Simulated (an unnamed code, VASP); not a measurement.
**Two plane-wave programs on Cr**

Contents of INCAR:

```
SYSTEM = Cr
ALGO     = Normal         ! electronic algorithm
EDIFF    = 1E-6           ! SCF threshold, eV
ENCUT    = 520            ! plane-wave cutoff, eV
GGA      = CA             ! functional
GGA_COMPAT= .False.      
ISIF     = 2              ! what is computed and relaxed
ISMEAR   = -1             ! smearing method
LASPH    = .True.         ! aspherical terms in the spheres
LCHARG   = .True.         ! write CHGCAR
LMAXMIX  = 4              ! l up to which the mixer works
LORBIT   = 11             ! projections on sites
LORBMOM  = .True.       
LREAL    = .False.        ! projectors in reciprocal space
LSORBIT  = .True.         ! spin-orbit coupling
LVHAR    = .True.       
LWAVE    = .False.        ! write WAVECAR
MAGMOM   = 0 0 0          ! initial moments
NBANDS   = 23             ! bands
NELM     = 150            ! most SCF steps
PREC     = Accurate       ! precision mode
SIGMA    = 0.1            ! smearing width, eV
```

The input KPOINTS:

```
k-points
0
Gamma
  14 14 14
  0 0 0
```

Contents of POSCAR:

```
Cr
1.0
    2.2822183303      0.0000000000      0.0000000000
    0.0000000000      2.2822183303      0.0000000000
    0.0000000000      0.0000000000      2.2822183303
Cr
1
Direct
    0.0000000000      0.0000000000      0.0000000000
```

Input for the unnamed code:

```yaml
crystal:
  lattice:
    - [2.2822183303, 0.0, 0.0]
    - [0.0, 2.2822183303, 0.0]
    - [0.0, 0.0, 2.2822183303]
  atoms:
    - { symbol: Cr, position: [0.0, 0.0, 0.0] }
hamiltonian:
  xc: lda
  pseudopotentials:
    kind: paw_fr
    paw:
      Cr: "pseudopotentials/Cr.paw"
basis:
  ecutwfc: 420
  fft_grid_basis: typed
kpoints:
  mp_grid: { grid: [14, 14, 14], shift: [0, 0, 0] }
magnetization:
  noncollinear: true
  spin_orbit: true
scf:
  occupations: { method: fermi_dirac, width: 0.1 }
output:
  write_density: true
  write_potential: true
  elf: true
  volumetric_format: npy
```

Alike in both runs: task single point; functional LDA; k mesh 14 × 14 × 14; occupations fermi-dirac, width 0.1 eV; non-collinear spin, spin-orbit coupling.

|  | VASP | unnamed code |
| --- | --- | --- |
| version | VASP 6.6.1 | unnamed code |
| potentials or method | VASP PAW LDA potentials, release 64 (Cr_pv), cutoff 520 eV | plane waves (420 eV) with PAW, fully relativistic with spin-orbit coupling |
| valence electrons in the cell | 12 | 14 |

```csv
,VASP,unnamed code,unnamed code less VASP
net moment per atom (μB),0.00,0.00,0.000
```

LDA's correlation is that of Perdew and Zunger in VASP and of Perdew and Wang (1992) in the unnamed code. VASP's potentials hold 12 valence electrons a cell and the unnamed code's 14, so a difference there can come from the potentials and not from the codes.

Run times:

|  | unnamed code | VASP |
| --- | --- | --- |
| wall time | 4.3 s | not given |
| run on | 2 threads | 1 core |
| processor | Intel Xeon Platinum 8375C (Ice Lake) | Intel Xeon 8259CL |
| launch command | `dft run input.yaml --threads 2 --pin off --max-ram 5120MiB --backend cpu --events-out ev --progress --plain --runs-dir out` | `mpirun -np 1 vasp_ncl > vasp.out` |

Each time is that of a single run on a shared host, so it is rough. A time includes anything else that the run computed. The unnamed code was a development build. These times show the scale of the cost.
